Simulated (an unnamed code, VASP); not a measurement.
**One calculation of WS3, two programs**

```xyz
4
Lattice="-2.4972 2.4972 2.4972 2.4972 -2.4972 2.4972 2.4972 2.4972 -2.4972" Properties=species:S:1:pos:R:3 pbc="T T T"
W     0.0000    0.0000    0.0000
S     2.4972    0.0000    0.0000
S     0.0000    2.4972    0.0000
S     0.0000    0.0000    2.4972
```

Alike in both runs: functional PBE; k mesh 4 × 4 × 4; occupations gaussian, width 0.15 eV; no spin polarisation.

The unnamed code relaxed the structure, and its values are those at the end. VASP's run is a single point on that final structure, the one shown.

```csv
,VASP,unnamed code
version,VASP 6.6.1,unnamed code
potentials or method,"VASP PAW PBE potentials, release 64 (W_sv, S), cutoff 500 eV","scalar-relativistic, plane waves, PAW"
valence electrons in the cell,32,32
```

The unnamed code gave:

- gap on the k mesh at the Fermi level (eV): none
- pressure (GPa): -0.1

Task: What did VASP give for the same quantities?

Result: gap on the k mesh at the Fermi level (eV): none; pressure (GPa): 0.0.

A gap of «none» marks a metal or a gap that the smearing closes. The functional is the same, so the differences come from potentials, cutoffs and numerics.

The k mesh is coarse, so the values compare programs but aren't converged. Spin-orbit coupling is off throughout.

Cost of the runs:

|  | unnamed code | VASP |
| --- | --- | --- |
| wall time | 7.2 s | not given |
| run on | 1 thread | 1 core |
| processor | Arm Neoverse V1 | Intel Xeon 8259CL |
| launch command | `dft run input.yaml --threads 1 --pin off --max-ram 2560MiB --backend cpu --events-out ev --progress --plain --runs-dir out` | `mpirun -np 1 vasp_std > vasp.out` |

Each time is that of a single run on a host shared with other jobs, which can slow it. The unnamed code's time covers its whole relaxation, of 6 steps. The unnamed code was a development build. These times show the scale of the cost.
